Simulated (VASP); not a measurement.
# TiMo59S119 (a cell with a defect): single point with PBE

System: TiMo59S119 (a cell with a defect).

```
CELL_PARAMETERS angstrom
15.61164 0.00000 0.00000
0.00000 16.22410 0.00000
0.00000 0.00000 12.08270
ATOMIC_POSITIONS crystal
Mo 0.99993 0.22151 0.25009
Mo 0.09976 0.05528 0.25006
Mo 0.99990 0.11123 0.75011
Mo 0.09988 0.27790 0.75010
Mo 0.00094 0.55573 0.25005
Mo 0.09912 0.38842 0.25022
Mo 0.99991 0.44456 0.75010
Mo 0.09992 0.61128 0.75010
Mo 0.00037 0.88886 0.25002
Mo 0.10012 0.72232 0.25008
Mo 0.99985 0.77794 0.75015
Mo 0.09988 0.94454 0.75012
Mo 0.19902 0.22188 0.25008
Mo 0.29928 0.05656 0.25013
Mo 0.19987 0.11121 0.75008
Mo 0.29991 0.27788 0.75010
Mo 0.19752 0.55681 0.25112
Mo 0.29905 0.38670 0.25096
Mo 0.19989 0.44454 0.75008
Mo 0.30004 0.61121 0.75022
Mo 0.20003 0.88972 0.25008
Mo 0.30238 0.72145 0.25099
Mo 0.19992 0.77790 0.75021
Mo 0.29986 0.94455 0.75010
Mo 0.39903 0.22216 0.25015
Mo 0.49966 0.05674 0.25015
Mo 0.39988 0.11130 0.75011
Mo 0.49987 0.27801 0.75016
Mo 0.38698 0.54905 0.25576
Mo 0.49885 0.38963 0.25085
Mo 0.39994 0.44461 0.75022
Mo 0.49999 0.61124 0.75018
Mo 0.39724 0.89164 0.25107
Mo 0.49930 0.73739 0.25551
Mo 0.39999 0.77786 0.75020
Mo 0.49990 0.94468 0.75010
Mo 0.60059 0.22146 0.25010
Mo 0.70040 0.05590 0.25011
Mo 0.59984 0.11140 0.75012
Mo 0.69985 0.27797 0.75015
Mo 0.70113 0.38345 0.25053
Mo 0.59986 0.44462 0.75016
Mo 0.69987 0.61133 0.75017
Mo 0.60167 0.89097 0.25090
Mo 0.69872 0.72293 0.25088
Mo 0.59989 0.77794 0.75021
Mo 0.69990 0.94469 0.75010
Mo 0.80086 0.22054 0.25006
Mo 0.90047 0.05477 0.25007
Mo 0.79990 0.11134 0.75011
Mo 0.89991 0.27795 0.75013
Mo 0.80503 0.55735 0.25051
Mo 0.90069 0.38815 0.25012
Mo 0.79993 0.44461 0.75019
Mo 0.89988 0.61132 0.75014
Mo 0.80040 0.88960 0.25014
Mo 0.90131 0.72235 0.25010
Mo 0.79984 0.77799 0.75016
Mo 0.89987 0.94461 0.75013
S 0.99988 0.22235 0.62012
S 0.09987 0.05565 0.62011
S 0.00001 0.11060 0.38035
S 0.09929 0.27740 0.38035
S 0.99990 0.22235 0.88011
S 0.09989 0.05566 0.88013
S 0.00002 0.11060 0.11983
S 0.09934 0.27750 0.11986
S 0.99989 0.55572 0.62017
S 0.09991 0.38902 0.62008
S 0.99988 0.44421 0.38043
S 0.09887 0.61192 0.38118
S 0.99991 0.55570 0.88008
S 0.09990 0.38901 0.88018
S 0.99996 0.44418 0.11975
S 0.09948 0.61171 0.11915
S 0.99986 0.88902 0.62014
S 0.09992 0.72240 0.62014
S 0.00065 0.77823 0.38045
S 0.09993 0.94439 0.38039
S 0.99987 0.88903 0.88014
S 0.09991 0.72238 0.88017
S 0.00067 0.77819 0.11966
S 0.10000 0.94436 0.11972
S 0.19987 0.22234 0.62013
S 0.29990 0.05571 0.62013
S 0.19911 0.11125 0.38038
S 0.29862 0.27629 0.38086
S 0.19987 0.22233 0.88010
S 0.29990 0.05571 0.88010
S 0.19919 0.11128 0.11978
S 0.29878 0.27692 0.11948
S 0.19995 0.55566 0.62017
S 0.29989 0.38904 0.62013
S 0.19854 0.44412 0.37943
S 0.29671 0.61149 0.38458
S 0.19993 0.55564 0.88009
S 0.29987 0.38902 0.88015
S 0.19903 0.44442 0.12131
S 0.29880 0.60987 0.11900
S 0.19990 0.88897 0.62012
S 0.30001 0.72231 0.62032
S 0.20085 0.77786 0.37909
S 0.29821 0.94667 0.38117
S 0.19991 0.88899 0.88020
S 0.30004 0.72230 0.88035
S 0.20154 0.77750 0.12148
S 0.29868 0.94627 0.11918
S 0.39991 0.22244 0.62009
S 0.49988 0.05578 0.62008
S 0.39954 0.11177 0.38045
S 0.49971 0.27759 0.37915
S 0.39990 0.22243 0.88021
S 0.49987 0.05580 0.88019
S 0.39958 0.11178 0.11978
S 0.49968 0.27827 0.12156
S 0.40014 0.55576 0.61993
S 0.49985 0.38914 0.62015
S 0.39835 0.44134 0.38381
S 0.40017 0.55577 0.88054
S 0.49991 0.38913 0.88035
S 0.39837 0.44328 0.11957
S 0.50758 0.60769 0.20522
S 0.39994 0.88905 0.62016
S 0.49995 0.72220 0.61989
S 0.39796 0.78157 0.38449
S 0.49953 0.94621 0.37943
S 0.39994 0.88909 0.88009
S 0.49995 0.72218 0.88055
S 0.40045 0.78076 0.11900
S 0.49952 0.94562 0.12132
S 0.59984 0.22254 0.62007
S 0.69986 0.05585 0.62015
S 0.60001 0.11110 0.38043
S 0.70119 0.27432 0.38131
S 0.59983 0.22252 0.88024
S 0.69986 0.05584 0.88009
S 0.59994 0.11106 0.11975
S 0.70107 0.27461 0.11889
S 0.59978 0.55580 0.61987
S 0.69997 0.38906 0.62017
S 0.60207 0.43892 0.38496
S 0.70561 0.61217 0.38497
S 0.59979 0.55580 0.88054
S 0.69993 0.38907 0.88018
S 0.60219 0.44067 0.11840
S 0.70415 0.61126 0.11835
S 0.59987 0.88912 0.62013
S 0.69981 0.72244 0.62016
S 0.60206 0.78100 0.38384
S 0.70117 0.94596 0.38086
S 0.59987 0.88915 0.88014
S 0.69984 0.72240 0.88032
S 0.60048 0.78011 0.11934
S 0.70073 0.94554 0.11952
S 0.79990 0.22245 0.62012
S 0.89989 0.05573 0.62013
S 0.80086 0.11015 0.38040
S 0.90034 0.27705 0.38027
S 0.79991 0.22244 0.88014
S 0.89989 0.05574 0.88011
S 0.80079 0.11012 0.11974
S 0.90032 0.27708 0.11991
S 0.79993 0.55569 0.62018
S 0.89986 0.38906 0.62006
S 0.80072 0.44391 0.37844
S 0.90301 0.61204 0.38137
S 0.79992 0.55574 0.88017
S 0.89990 0.38905 0.88023
S 0.80060 0.44400 0.12189
S 0.90276 0.61199 0.11889
S 0.79984 0.88909 0.62010
S 0.89980 0.72243 0.62009
S 0.80031 0.77811 0.37913
S 0.90049 0.94407 0.38049
S 0.79983 0.88909 0.88019
S 0.89978 0.72243 0.88022
S 0.79967 0.77780 0.12156
S 0.90041 0.94402 0.11969
Ti 0.62320 0.54248 0.25531
```

```json
{
  "Program": "VASP 6.6.1",
  "Task": "single point",
  "Functional": "PBE",
  "Potentials or basis": "VASP PAW PBE potentials, release 64 (Mo_sv, S, Ti_sv)",
  "Cutoff": "400 eV",
  "k mesh": "1 × 1 × 1",
  "Occupations": "fermi-dirac, width 0.01 eV",
  "Spin": "no spin polarisation"
}
```

- Largest force: 2.143 eV/Å

Levels at points of the mesh, in eV from the Fermi level:
```tsv
k point	band 771	band 772	band 773	band 774	band 775	band 776	band 777	band 778	band 779	band 780
(0.00, 0.00, 0.00)	-0.55	-0.49	-0.43	-0.29	-0.21	0.21	0.50	0.91	1.01	1.09
```

It took 9.2 min on 1 × NVIDIA H100 80GB with 1 thread of AMD EPYC 7R13 Processor (Zen 3), with other jobs on the host, peak memory 2.5 GiB.

Caveat: the k points lie up to 0.52 Å⁻¹ apart; the cell carries a net charge on a neutralising background, which shifts energy and pressure; the cell is charged against a uniform background, so pressure and absolute levels hang on convention.
